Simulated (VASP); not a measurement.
# TeWSe in VASP: single point with PBEsol+D3(BJ)

Aim: the single point of TeWSe with PBEsol+D3(BJ).

Program: VASP 6.6.1. These are calculated values, not measurements. Logs are shortened: lines on timing, memory, paths and dates and some standing lists are left out, and cuts for length are marked.

## (1) The cell of the first run

The cell holds a slab with vacuum, 3 atoms: a = 3.397 Å, b = 3.397 Å, c = 25.320 Å, α = 90.00°, β = 90.00°, γ = 120.00°.

## (2) Single point, PBEsol+D3(BJ)

The input, INCAR:

```
SYSTEM = TeWSe
PREC = Accurate
ENCUT = 400
EDIFF = 1E-6
ISMEAR = 0
SIGMA = 0.04
LREAL = .False.
LASPH = .True.
NELM = 120
ALGO = Normal
ISIF = 2
LWAVE = .False.
LCHARG = .False.
LDIPOL = .True.
IDIPOL = 3
DIPOL = 0.5 0.5 0.628
GGA = PS
IVDW = 12
NBANDS = 20
GGA_COMPAT = .False.
NELMDL = -8
```

The input, KPOINTS:

```
Automatic mesh
0
Gamma
  12 12 1
  0 0 0
```

The input, POSCAR:

```
TeWSe
1.0
    3.3972274774      0.0000000000      0.0000000000
   -1.6986137387      2.9420852979      0.0000000000
    0.0000000000      0.0000000000     25.3200000000
Se W Te
1 1 1
Direct
    0.3333333333      0.6666666667      0.5612066763
    0.0000000000      0.0000000000      0.6245886682
    0.3333333333      0.6666666667      0.6978338845
```

Potentials or basis: VASP PAW PBE potentials, release 64 (Se, W_sv, Te).

Run with:

```
> cat potpaw_PBE.64/Se/POTCAR potpaw_PBE.64/W_sv/POTCAR potpaw_PBE.64/Te/POTCAR > POTCAR
> mpirun -np 1 vasp_std > vasp.out
```

OUTCAR:

```text
SYSTEM = TeWSe
   PREC = Accurate
   ENCUT = 400
   EDIFF = 1E-6
   ISMEAR = 0
   LREAL = .False.
   LASPH = .True.
   NELM = 120
   ISIF = 2
   GGA = PS
   IVDW = 12
   NELMDL = -8
 IVDW          = 12

 ion  position               nearest neighbor table
   1  0.333  0.667  0.561-   2 2.53   2 2.53   2 2.53
   2  0.000  0.000  0.625-   1 2.53   1 2.53   1 2.53   3 2.70   3 2.70   3 2.70
   3  0.333  0.667  0.698-   2 2.70   2 2.70   2 2.70

  LATTYP: Found a hexagonal cell.
 ALAT       =     3.3972274774
 C/A-ratio  =     7.4531364674

  Lattice vectors:

 A1 = (   3.3972274774,   0.0000000000,   0.0000000000)
 A2 = (  -1.6986137387,   2.9420852979,   0.0000000000)
 A3 = (   0.0000000000,   0.0000000000,  25.3200000000)

Analysis of symmetry for initial positions (statically):
=====================================================================
 Subroutine PRICEL returns:
 Original cell was already a primitive cell.

 Routine SETGRP: Setting up the symmetry group for a
 hexagonal supercell.

 Subroutine GETGRP returns: Found  6 space group operations
 (whereof  6 operations were pure point group operations)
 out of a pool of 24 trial point group operations.

The static configuration has the point symmetry C_3v.

Analysis of symmetry for dynamics (positions and initial velocities):
=====================================================================
 Subroutine PRICEL returns:
 Original cell was already a primitive cell.

 Routine SETGRP: Setting up the symmetry group for a
 hexagonal supercell.

 Subroutine GETGRP returns: Found  6 space group operations
 (whereof  6 operations were pure point group operations)
 out of a pool of 24 trial point group operations.

The dynamic configuration has the point symmetry C_3v.

 Subroutine INISYM returns: Found  6 space group operations
 (whereof  6 operations are pure point group operations),
 and found     1 'primitive' translations

----------------------------------------------------------------------------------------

                                     Primitive cell

  volume of cell :     253.0717

  direct lattice vectors                    reciprocal lattice vectors
     3.397227477  0.000000000  0.000000000     0.294357680  0.169947486  0.000000000
    -1.698613739  2.942085298  0.000000000     0.000000000  0.339894972  0.000000000
     0.000000000  0.000000000 25.320000000     0.000000000  0.000000000  0.039494471

  length of vectors
     3.397227477  3.397227477 25.320000000     0.339894972  0.339894972  0.039494471

  position of ions in fractional coordinates (direct lattice)
     0.333333333  0.666666667  0.561206676
     0.000000000  0.000000000  0.624588668
     0.333333333  0.666666667  0.697833884

  ion indices of the primitive-cell ions
   primitive index   ion index
                 1           1
                 2           2
                 3           3

----------------------------------------------------------------------------------------

 KPOINTS: Automatic mesh

Automatic generation of k-mesh.
 Grid dimensions read from file:
 generate k-points for:   12   12    1

 Generating k-lattice:

  Cartesian coordinates                     Fractional coordinates (reciprocal lattice)
     0.024529807  0.014162291  0.000000000     0.083333333  0.000000000  0.000000000
     0.000000000  0.028324581  0.000000000     0.000000000  0.083333333  0.000000000
     0.000000000  0.000000000  0.039494471     0.000000000  0.000000000  1.000000000

  Length of vectors
     0.028324581  0.028324581  0.039494471

  Shift w.r.t. Gamma in fractional coordinates (k-lattice)
     0.000000000  0.000000000  0.000000000

 Subroutine IBZKPT returns following result:
 ===========================================

 Found     19 irreducible k-points:

 Following reciprocal coordinates:
            Coordinates               Weight
  0.000000  0.000000  0.000000      1.000000
  0.083333 -0.000000  0.000000      6.000000
  0.166667  0.000000  0.000000      6.000000
  0.250000 -0.000000  0.000000      6.000000
  0.333333 -0.000000  0.000000      6.000000
  0.416667 -0.000000  0.000000      6.000000
[... 11 lines left out ...]
  0.333333  0.250000  0.000000     12.000000
  0.333333  0.333333  0.000000      2.000000
   k-points           NKPTS =     19   k-points in BZ     NKDIM =     19   number of bands    NBANDS=     20
   number of dos      NEDOS =    301   number of ions     NIONS =      3
   total plane-waves  NPLWV =  96768
   dimension x,y,z NGX =    24 NGY =   24 NGZ =  168
   dimension x,y,z NGXF=    48 NGYF=   48 NGZF=  336
   ions per type =               1   1   1
   NGX,Y,Z   is equivalent  to a cutoff of  11.74, 11.74, 11.03 a.u.
   NGXF,Y,Z  is equivalent  to a cutoff of  23.49, 23.49, 22.06 a.u.
 SYSTEM =  TeWSe
   PREC   = accura    normal or accurate (medium, high low for compatibility)
   ISTART =      0    job   : 0-new  1-cont  2-samecut
   ICHARG =      2    charge: 1-file 2-atom 10-const
   ISPIN  =      1    spin polarized calculation?
   LNONCOLLINEAR =      F non collinear calculations
   LSORBIT =      F    spin-orbit coupling
   LASPH  =      T    aspherical Exc in radial PAW
   ENCUT  =  400.0 eV  29.40 Ry    5.42 a.u.   5.54  5.54 41.29*2*pi/ulx,y,z
   NELM   =    120;   NELMIN=  2; NELMDL= -8     # of ELM steps
   EDIFF  = 0.1E-05   stopping-criterion for ELM
   LREAL  =      F    real-space projection
   EDIFFG = 0.1E-04   stopping-criterion for IOM
   NSW    =      0    number of steps for IOM
   IBRION =     -1    ionic relax: 0-MD 1-quasi-New 2-CG
   NFREE  =      0    steps in history (QN), initial steepest desc. (CG)
   ISIF   =      2    stress and relaxation
   ISYM   =      2    0-nonsym 1-usesym 2-fastsym
   POTIM  = 0.5000    time-step for ionic-motion
   TEBEG  =    0.0;   TEEND  =   0.0 temperature during run
   PSTRESS=    0.0 pullay stress
   NELECT =      26.0000    total number of electrons
   NUPDOWN=      -1.0000    fix difference up-down
   EMIN   =  10.00;   EMAX   =-10.00  energy-range for DOS
   EFERMI =   0.00;   METHOD = LEGACY
   ISMEAR =     0;   SIGMA  =   0.04  broadening in eV -4-tet -1-fermi 0-gaus
   EFERMI_NEDOS =   21; number of points for ismear=-14 and -15
   IALGO  =     38    algorithm
   IMIX   =      4    mixing-type and parameters
     AMIX     =   0.40;   BMIX     =  1.00
     AMIX_MAG =   1.60;   BMIX_MAG =  1.00
  volume/ion in A,a.u.               =      84.36       569.27
  Fermi-wavevector in a.u.,A,eV,Ry     =   0.766746  1.448940  7.998854  0.587899
  Thomas-Fermi vector in A             =   1.867152
   LORBIT       =      0    0 simple, 1 ext, 2 COOP (PROOUT), +10 PAW based schemes
   GGA     = PS    functional components
   LHFCALC =     F    Hartree Fock is set to
   AEXX    =    0.0000 exact exchange contribution
   IVDW    =    12    specifies the selected vdW correction
   LEPSILON=     F    determine dielectric tensor
   LRPA    =     F    only Hartree local field effects (RPA)
 non-spin polarized calculation
 Gauss-broadening in eV      SIGMA  =   0.04
  energy-cutoff  :      400.00
  volume of cell :      253.07
 maximum number of plane-waves:      4691
 NGX is ok and might be reduce to    24
   NGX = 11   NGY = 11   NGZ = 83

 dipolmoment           0.000000      0.000000      0.000006 electrons x Angstroem

 number of electron      26.0000001 magnetization

 dipolmoment           0.000000      0.000000     -0.036547 electrons x Angstroem

 Free energy of the ion-electron system (eV)
  ---------------------------------------------------
  ext. energy  EPLUGINS =         0.00000000
  ---------------------------------------------------
  free energy    TOTEN  =       -22.04583771 eV

  energy without entropy =      -22.04583771  energy(sigma->0) =      -22.04583771

 E-fermi :  -1.4794     XC(G=0):  -3.2798

 val. band max:       -1.8497454680   @ k =   0.3333   0.3333   0.0000
 cond. band min:      -0.4303796651   @ k =   0.3333   0.3333   0.0000
 fundamental gap:      1.4193658030
 Fermi energy:        -1.4793684020

 k-point     1 :       0.0000    0.0000    0.0000
  band No.  band energies     occupation
      1     -75.6759      2.00000
      2     -39.9253      2.00000
      3     -39.8249      2.00000
      4     -39.8248      2.00000
      5     -15.9976      2.00000
      6     -14.4613      2.00000
[... 12 lines left out ...]
     19       2.9794      0.00000
     20       3.2013      0.00000

 k-point     2 :       0.0833   -0.0000    0.0000
  band No.  band energies     occupation
      1     -75.6755      2.00000
      2     -39.9231      2.00000
      3     -39.8361      2.00000
      4     -39.8275      2.00000
      5     -15.9048      2.00000
      6     -14.3876      2.00000
[... 12 lines left out ...]
     19       3.2225      0.00000
     20       3.3257      0.00000

 k-point     3 :       0.1667    0.0000    0.0000
  band No.  band energies     occupation
      1     -75.6743      2.00000
      2     -39.9170      2.00000
      3     -39.8667      2.00000
      4     -39.8347      2.00000
      5     -15.6435      2.00000
      6     -14.1673      2.00000
[... 12 lines left out ...]
     19       3.6350      0.00000
     20       3.6896      0.00000

 k-point     4 :       0.2500   -0.0000    0.0000
  band No.  band energies     occupation
      1     -75.6727      2.00000
      2     -39.9096      2.00000
      3     -39.9075      2.00000
      4     -39.8446      2.00000
      5     -15.2675      2.00000
      6     -13.8052      2.00000
[... 314 lines left out ...]
 k-point    18 :       0.3333    0.2500    0.0000
  band No.  band energies     occupation
      1     -75.6688      2.00000
      2     -39.9621      2.00000
      3     -39.9117      2.00000
      4     -39.8892      2.00000
      5     -14.3080      2.00000
      6     -12.3616      2.00000
[... 12 lines left out ...]
     19       4.6140      0.00000
     20       5.9612      0.00000

 k-point    19 :       0.3333    0.3333    0.0000
  band No.  band energies     occupation
      1     -75.6686      2.00000
      2     -39.9498      2.00000
      3     -39.9310      2.00000
      4     -39.8881      2.00000
      5     -14.2524      2.00000
      6     -12.2413      2.00000
[... 12 lines left out ...]
     19       4.0157      0.00000
     20       6.3772      0.00000

------------------------ aborting loop because EDIFF is reached ----------------------------------------

 vacuum level on the upper side and lower side of the slab       (xc-potential included)        -0.332         0.314

 Edisp (eV)   -0.95358

 E8    (eV) :    -0.6771

  FORCE on cell =-STRESS in cart. coord.  units (eV):
  Direction    XX          YY          ZZ          XY          YZ          ZX
  --------------------------------------------------------------------------------------
  -------------------------------------------------------------------------------------
  Total      -1.10241    -1.10241     0.31186     0.00000     0.00000     0.00000
  in kB      -6.97929    -6.97929     1.97438     0.00000     0.00000     0.00000
  external pressure =       -3.99 kB  Pullay stress =        0.00 kB

 VOLUME and BASIS-vectors are now :
 -----------------------------------------------------------------------------
  energy-cutoff  :      400.00
  volume of cell :      253.07
      direct lattice vectors                 reciprocal lattice vectors
     3.397227477  0.000000000  0.000000000     0.294357680  0.169947486  0.000000000
    -1.698613739  2.942085298  0.000000000     0.000000000  0.339894972  0.000000000
     0.000000000  0.000000000 25.320000000     0.000000000  0.000000000  0.039494471

 POSITION                                       TOTAL-FORCE (eV/Angst)
 -----------------------------------------------------------------------------------
     -0.00000      1.96139     14.20975         0.000000     -0.000000     -0.118956
      0.00000      0.00000     15.81459         0.000000     -0.000000      0.039646
     -0.00000      1.96139     17.66915        -0.000000      0.000000      0.079310
 -----------------------------------------------------------------------------------
    total drift:                                0.000000     -0.000000     -0.000528

  FREE ENERGIE OF THE ION-ELECTRON SYSTEM (eV)
  ---------------------------------------------------
  free  energy   TOTEN  =       -22.9994187286 eV

  energy  without entropy=      -22.9994187286  energy(sigma->0) =      -22.99941873

 vacuum level on the upper side and lower side of the slab         2.843         3.504
```

Run time: 76 s. Hardware: 1 thread of Intel Xeon 8481C, shared host; peak memory 0.34 GiB.

Results:

```yaml
Free_energy: -22.9994 eV
Largest_force: 0.119 eV/Å
Band_gap_on_the_k_mesh: 1.42 eV
Dispersion_energy_per_atom: -0.318 eV
```

Forces on the atoms (eV/Å):
```
Se   0.000  0.000 -0.119
W    0.000  0.000  0.040
Te   0.000  0.000  0.079
```

Caveat: the PAW data sets were made with another functional, which shifts forces and pressure a little; spin-orbit coupling is left out, which moves the levels of the heavy elements.
